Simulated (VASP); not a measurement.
# TiO2 (C2/m) in VASP: single point with LDA

Aim: the single point of TiO2 with LDA.

All numbers are computed with VASP 6.6.1; they aren't measurements. Logs are shortened: lines on timing, memory, paths and dates and some standing lists are left out, and cuts for length are marked.

### Step 1. The cell of the first run

The structure is monoclinic, space group C2/m (No. 12). Conventional cell: a = 14.027 Å, b = 2.925 Å, c = 4.638 Å, α = 90.00°, β = 91.34°, γ = 90.00°. Within 2.6 Å of Ti (site symmetry m) lie 6 O at 1.93 to 1.95 Å. Within 2.6 Å of Ti (site symmetry 2/m) lie 6 O at 1.93 to 1.95 Å. O (site symmetry m) has 3 Ti at 1.93 to 1.94 Å and 1 O at 2.53 Å within 2.6 Å. O (site symmetry m) has 3 Ti at 1.93 to 1.95 Å and 3 O at 2.50 to 2.53 Å within 2.6 Å. O (site symmetry m) has 3 Ti at 1.94 to 1.95 Å and 1 O at 2.53 Å within 2.6 Å.

### Step 2. Single point, LDA

Contents of INCAR:

```
SYSTEM = TiO2
PREC = Accurate
ENCUT = 600
EDIFF = 1E-6
ISMEAR = 0
SIGMA = 0.02
LREAL = .FALSE.
LASPH = .TRUE.
NELM = 120
ALGO = Normal
ISIF = 2
LWAVE = .FALSE.
LCHARG = .FALSE.
NBANDS = 46
GGA_COMPAT = .FALSE.
KPAR = 4
```

Contents of KPOINTS:

```
regular mesh
0
G
  10 6 10
  0 0 0
```

Contents of POSCAR:

```
TiO2
1.0
    2.9254303365     -0.0000655059      0.0001187968
    0.0001014829      4.6379676427     -0.0247600759
    1.4624379670      0.2014944371      7.0106736677
Ti O
3 6
Direct
    0.6622010130      0.5148693960      0.6835960544
    0.3450953721      0.4858836624      0.3178122616
    0.0036324353      0.0003764046      0.0007040268
    0.5667882565      0.8104201425      0.8744319405
    0.2280320213      0.7033865449      0.5519474419
    0.9050265073      0.6980660657      0.1979601600
    0.1022833265      0.3026858599      0.8034467107
    0.7792754850      0.2973664359      0.4494593879
    0.4405165730      0.1903324981      0.1269750062
```

Potentials or basis: VASP PAW LDA potentials, release 64 (Ti_sv, O).

Command:

```bash
$ cat potpaw_LDA.64/Ti_sv/POTCAR potpaw_LDA.64/O/POTCAR > POTCAR
$ mpirun -np 4 vasp_std > vasp.out
```

OUTCAR:

```text
SYSTEM = TiO2
   PREC = Accurate
   ENCUT = 600
   EDIFF = 1E-6
   ISMEAR = 0
   LREAL = .FALSE.
   LASPH = .TRUE.
   NELM = 120
   ISIF = 2

 ion  position               nearest neighbor table
   1  0.662  0.515  0.684-   5 1.93   5 1.93   4 1.94   7 1.94   7 1.94   8 1.95
   2  0.345  0.486  0.318-   8 1.93   8 1.93   9 1.94   6 1.94   6 1.94   5 1.95
   3  0.004  0.000  0.001-   9 1.93   4 1.93   9 1.93   4 1.93   6 1.95   7 1.95
   4  0.567  0.810  0.874-   3 1.93   3 1.93   1 1.94
   5  0.228  0.703  0.552-   1 1.93   1 1.93   2 1.95
   6  0.905  0.698  0.198-   2 1.94   2 1.94   3 1.95
   7  0.102  0.303  0.803-   1 1.94   1 1.94   3 1.95
   8  0.779  0.297  0.449-   2 1.93   2 1.93   1 1.95
   9  0.441  0.190  0.127-   3 1.93   3 1.93   2 1.94

  LATTYP: Found a base centered monoclinic cell.
 ALAT       =    14.0270204560
 B/A-ratio  =     0.2085567886
 C/A-ratio  =     0.3306499587
 COS(beta)  =    -0.0233974492

  Lattice vectors:

 A1 = (   1.4629923695,  -0.2015599430,  -7.0105548709)
 A2 = (  -1.4624379670,  -0.2014944371,  -7.0106736677)
 A3 = (   0.0001014829,   4.6379676427,  -0.0247600759)

Analysis of symmetry for initial positions (statically):
=====================================================================
 Subroutine PRICEL returns:
 Original cell was already a primitive cell.

 Routine SETGRP: Setting up the symmetry group for a
 base centered monoclinic supercell.

 Subroutine GETGRP returns: Found  2 space group operations
 (whereof  1 operations were pure point group operations)
 out of a pool of  4 trial point group operations.

The static configuration has the point symmetry C_1 .
 The point group associated with its full space group is C_2 .

Analysis of symmetry for dynamics (positions and initial velocities):
=====================================================================
 Subroutine PRICEL returns:
 Original cell was already a primitive cell.

 Routine SETGRP: Setting up the symmetry group for a
 base centered monoclinic supercell.

 Subroutine GETGRP returns: Found  2 space group operations
 (whereof  1 operations were pure point group operations)
 out of a pool of  4 trial point group operations.

The dynamic configuration has the point symmetry C_1 .
 The point group associated with its full space group is C_2 .

 Subroutine INISYM returns: Found  2 space group operations
 (whereof  1 operations are pure point group operations),
 and found     1 'primitive' translations

----------------------------------------------------------------------------------------

                                     Primitive cell

  volume of cell :      95.1350

  direct lattice vectors                    reciprocal lattice vectors
     2.925430336 -0.000065506  0.000118797     0.341832937 -0.000388096 -0.071295754
     0.000101483  4.637967643 -0.024760076     0.000005079  0.215578598 -0.006197024
     1.462437967  0.201494437  7.010673668    -0.000005774  0.000761380  0.142618966

  length of vectors
     2.925430340  4.638033735  7.164416940     0.349189049  0.215667649  0.142620999

  position of ions in fractional coordinates (direct lattice)
     0.662201013  0.514869396  0.683596054
     0.345095372  0.485883662  0.317812262
     0.003632435  0.000376405  0.000704027
     0.566788256  0.810420143  0.874431941
     0.228032021  0.703386545  0.551947442
     0.905026507  0.698066066  0.197960160
     0.102283327  0.302685860  0.803446711
     0.779275485  0.297366436  0.449459388
     0.440516573  0.190332498  0.126975006

  ion indices of the primitive-cell ions
   primitive index   ion index
                 1           1
                 2           2
                 3           3
                 4           4
                 5           5
                 6           6
                 7           7
                 8           8
                 9           9

----------------------------------------------------------------------------------------

 KPOINTS: regular mesh

Automatic generation of k-mesh.
 Grid dimensions read from file:
 generate k-points for:   10    6   10

 Generating k-lattice:

  Cartesian coordinates                     Fractional coordinates (reciprocal lattice)
     0.034183294 -0.000038810 -0.007129575     0.100000000 -0.000000000 -0.000000000
     0.000000846  0.035929766 -0.001032837    -0.000000000  0.166666667  0.000000000
    -0.000000577  0.000076138  0.014261897     0.000000000  0.000000000  0.100000000

  Length of vectors
     0.034918905  0.035944608  0.014262100

  Shift w.r.t. Gamma in fractional coordinates (k-lattice)
     0.000000000  0.000000000  0.000000000

 Subroutine IBZKPT returns following result:
 ===========================================

 Found    172 irreducible k-points:

 Following reciprocal coordinates:
            Coordinates               Weight
  0.000000  0.000000  0.000000      1.000000
  0.100000 -0.000000  0.000000      4.000000
  0.200000 -0.000000  0.000000      4.000000
  0.300000 -0.000000  0.000000      4.000000
  0.400000 -0.000000  0.000000      4.000000
  0.500000 -0.000000 -0.000000      2.000000
[... 16 lines left out ...]
 -0.400000  0.333333 -0.000000      4.000000
 -0.300000  0.333333 -0.000000      4.000000
 [... further k-points ...]
   k-points           NKPTS =    172   k-points in BZ     NKDIM =    172   number of bands    NBANDS=     46
   number of dos      NEDOS =    301   number of ions     NIONS =      9
   total plane-waves  NPLWV =  57600
   dimension x,y,z NGX =    24 NGY =   40 NGZ =   60
   dimension x,y,z NGXF=    48 NGYF=   80 NGZF=  120
   ions per type =               3   6
   NGX,Y,Z   is equivalent  to a cutoff of  13.64, 14.34, 13.92 a.u.
   NGXF,Y,Z  is equivalent  to a cutoff of  27.28, 28.68, 27.85 a.u.
 SYSTEM =  TiO2
   PREC   = accura    normal or accurate (medium, high low for compatibility)
   ISTART =      0    job   : 0-new  1-cont  2-samecut
   ICHARG =      2    charge: 1-file 2-atom 10-const
   ISPIN  =      1    spin polarized calculation?
   LNONCOLLINEAR =      F non collinear calculations
   LSORBIT =      F    spin-orbit coupling
   LASPH  =      T    aspherical Exc in radial PAW
   ENCUT  =  600.0 eV  44.10 Ry    6.64 a.u.   5.84  9.26 14.31*2*pi/ulx,y,z
   NELM   =    120;   NELMIN=  2; NELMDL= -5     # of ELM steps
   EDIFF  = 0.1E-05   stopping-criterion for ELM
   LREAL  =      F    real-space projection
   EDIFFG = 0.1E-04   stopping-criterion for IOM
   NSW    =      0    number of steps for IOM
   IBRION =     -1    ionic relax: 0-MD 1-quasi-New 2-CG
   NFREE  =      0    steps in history (QN), initial steepest desc. (CG)
   ISIF   =      2    stress and relaxation
   ISYM   =      2    0-nonsym 1-usesym 2-fastsym
   POTIM  = 0.5000    time-step for ionic-motion
   TEBEG  =    0.0;   TEEND  =   0.0 temperature during run
   PSTRESS=    0.0 pullay stress
   NELECT =      72.0000    total number of electrons
   NUPDOWN=      -1.0000    fix difference up-down
   EMIN   =  10.00;   EMAX   =-10.00  energy-range for DOS
   EFERMI =   0.00;   METHOD = LEGACY
   ISMEAR =     0;   SIGMA  =   0.02  broadening in eV -4-tet -1-fermi 0-gaus
   EFERMI_NEDOS =   21; number of points for ismear=-14 and -15
   IALGO  =     38    algorithm
   IMIX   =      4    mixing-type and parameters
     AMIX     =   0.40;   BMIX     =  1.00
     AMIX_MAG =   1.60;   BMIX_MAG =  1.00
  volume/ion in A,a.u.               =      10.57        71.33
  Fermi-wavevector in a.u.,A,eV,Ry     =   1.491897  2.819277 30.283271  2.225758
  Thomas-Fermi vector in A             =   2.604494
   LORBIT       =      0    0 simple, 1 ext, 2 COOP (PROOUT), +10 PAW based schemes
   GGA     = CA    functional components
   LHFCALC =     F    Hartree Fock is set to
   AEXX    =    0.0000 exact exchange contribution
   IVDW    =     0    specifies the selected vdW correction
   LEPSILON=     F    determine dielectric tensor
   LRPA    =     F    only Hartree local field effects (RPA)
 non-spin polarized calculation
 Gauss-broadening in eV      SIGMA  =   0.02
  energy-cutoff  :      600.00
  volume of cell :       95.13
 maximum number of plane-waves:      3206
   NGX = 11   NGY = 19   NGZ = 29

 number of electron      71.9999997 magnetization

 Free energy of the ion-electron system (eV)
  ---------------------------------------------------
  ext. energy  EPLUGINS =         0.00000000
  ---------------------------------------------------
  free energy    TOTEN  =       -87.83307595 eV

  energy without entropy =      -87.83307595  energy(sigma->0) =      -87.83307595

 E-fermi :   4.2480     XC(G=0): -11.7924

 val. band max:        3.9760596828   @ k =  -0.0000   0.0000   0.2000
 cond. band min:       6.2406967925   @ k =   0.0000   0.0000   0.0000
 fundamental gap:      2.2646371098
 Fermi energy:         4.2479743066

 k-point     1 :       0.0000    0.0000    0.0000
  band No.  band energies     occupation
      1     -51.8673      2.00000
      2     -51.7554      2.00000
      3     -51.7102      2.00000
      4     -28.6495      2.00000
      5     -28.5855      2.00000
      6     -28.5201      2.00000
[... 38 lines left out ...]
     45       8.7848      0.00000
     46       9.4486      0.00000

 k-point     2 :       0.1000   -0.0000    0.0000
  band No.  band energies     occupation
      1     -51.8625      2.00000
      2     -51.7496      2.00000
      3     -51.7065      2.00000
      4     -28.6397      2.00000
      5     -28.5722      2.00000
      6     -28.5142      2.00000
[... 38 lines left out ...]
     45       8.7470      0.00000
     46       9.5337      0.00000

 k-point     3 :       0.2000   -0.0000    0.0000
  band No.  band energies     occupation
      1     -51.8499      2.00000
      2     -51.7340      2.00000
      3     -51.6971      2.00000
      4     -28.6306      2.00000
      5     -28.5475      2.00000
      6     -28.5367      2.00000
[... 1018 lines left out ...]
     45       8.1259      0.00000
     46       9.7096      0.00000

 k-point    24 :      -0.3000    0.3333   -0.0000
  band No.  band energies     occupation
      1     -51.8341      2.00000
      2     -51.7136      2.00000
      3     -51.6866      2.00000
      4     -28.7256      2.00000
      5     -28.6500      2.00000
      6     -28.6317      2.00000
[... 38 lines left out ...]
     45       8.1743      0.00000
     46       9.7159      0.00000

 [... further k-points ...]

------------------------ aborting loop because EDIFF is reached ----------------------------------------

  FORCE on cell =-STRESS in cart. coord.  units (eV):
  Direction    XX          YY          ZZ          XY          YZ          ZX
  --------------------------------------------------------------------------------------
  -------------------------------------------------------------------------------------
  Total        0.7626098      0.4394672      0.6160907     -0.0000079      0.0095375      0.0000064
  in kB       12.8431863      7.4011094     10.3756443     -0.0001337      0.1606213      0.0001083
  external PRESSURE =      10.2066467 kB  Pullay stress =       0.0000000 kB

 VOLUME and BASIS-vectors are now :
 -----------------------------------------------------------------------------
  energy-cutoff  :      600.00
  volume of cell :       95.13
      direct lattice vectors                 reciprocal lattice vectors
     2.925430336 -0.000065506  0.000118797     0.341832937 -0.000388096 -0.071295754
     0.000101483  4.637967643 -0.024760076     0.000005079  0.215578598 -0.006197024
     1.462437967  0.201494437  7.010673668    -0.000005774  0.000761380  0.142618966

 POSITION                                       TOTAL-FORCE (eV/Angst)
 -----------------------------------------------------------------------------------
      2.93699      2.52565      4.77980         0.000240     -0.006455      0.046202
      1.47438      2.31753      2.21609         0.000244      0.006455     -0.046202
      0.01166      0.00189      0.00493        -0.000055      0.000000     -0.000000
      2.93698      3.93486      6.11036        -0.000167     -0.019191     -0.016940
      1.47435      3.37348      3.85213        -0.000032      0.099959     -0.013080
      2.93717      3.27744      1.37066        -0.000011      0.020952     -0.014884
      1.47424      1.56573      5.62522        -0.000013     -0.020952      0.014884
      2.93705      1.46969      3.14374        -0.000037     -0.099959      0.013080
      1.47441      0.90831      0.88552        -0.000168      0.019191      0.016940
 -----------------------------------------------------------------------------------
    total drift:                               -0.000325      0.002932      0.025603

  FREE ENERGIE OF THE ION-ELECTRON SYSTEM (eV)
  ---------------------------------------------------
  free  energy   TOTEN  =       -87.8330759532 eV

  energy  without entropy=      -87.8330759532  energy(sigma->0) =      -87.83307595
```

It took 5.6 min on 4 MPI ranks of Intel Xeon Platinum 8259CL at 2.50GHz (Skylake/Cascade Lake), shared host; peak memory 0.69 GiB.

What came out:

```yaml
Free_energy: -87.8331 eV
Pressure: 1.0 GPa
Largest_force: 0.101 eV/Å
Band_gap_on_the_k_mesh: 2.26 eV (least direct gap 2.31 eV)
```

Forces on the atoms (eV/Å):
```
Ti   0.000 -0.006  0.046
Ti   0.000  0.006 -0.046
Ti   0.000  0.000  0.000
O    0.000 -0.019 -0.017
O    0.000  0.100 -0.013
O    0.000  0.021 -0.015
O    0.000 -0.021  0.015
O    0.000 -0.100  0.013
O    0.000  0.019  0.017
```

Stress tensor (GPa, compression positive):
```
1.28 0.00 0.00
0.00 0.74 0.02
0.00 0.02 1.04
```
